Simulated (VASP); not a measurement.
## CO2: single point with PBEsol

CO2:

```
O C
1.0
    -1.95911    1.95911    2.96814
     1.95911   -1.95911    2.96814
     1.95911    1.95911   -2.96814
O C
4 2
Cartesian
  1.3038 0.9796 3.7102
  0.6553 0.9796 0.7420
  2.9387 0.6553 -0.7420
  -0.9796 1.3038 2.2261
  0.0000 0.0000 0.0000
  0.0000 1.9591 1.4841
```

```yaml
Program: VASP 6.6.1
Task: single point
Functional: PBEsol
Potentials_or_basis: VASP PAW PBE potentials, release 64 (O_h, C_h)
Cutoff: 1340 eV
k_mesh: 9 × 9 × 9
Occupations: fermi-dirac, width 0.05 eV
Spin: no spin polarisation
Dipole_correction: no
Further_INCAR_settings: ALGO = Normal; EDIFF = 1e-06; NBANDS = 25
```

```yaml
Pressure: 0.0 GPa
Largest_force: 0.026 eV/Å
Band_gap_on_the_k_mesh: 7.65 eV (least direct gap 8.06 eV)
```

Forces in eV/Å, atoms in the order of the input:
```
O   -0.026  0.000  0.000
O    0.026  0.000  0.000
O    0.000  0.026  0.000
O    0.000 -0.026  0.000
C    0.000  0.000  0.000
C    0.000  0.000  0.000
```

Stress tensor (GPa, compression positive):
```
 0.02  0.00  0.00
 0.00  0.02  0.00
 0.00  0.00 -0.12
```

Levels at points of the mesh, in eV from the valence-band top:
```csv
k point,band 12,band 13,band 14,band 15,band 16,band 17,band 18,band 19,band 20,band 21
"(0.00, 0.00, 0.00)",-1.26,-1.26,-0.87,-0.87,-0.41,7.65,9.50,9.50,9.52,12.42
```

It took 4.7 min on 1 thread of Intel(R) Xeon(R) Platinum 8259CL CPU @ 2.50GHz (Skylake/Cascade Lake), on a shared host, peak memory 0.48 GiB.

Caveat: the PAW data sets were made with another functional, which shifts forces and pressure a little. A k mesh can miss the band edges.
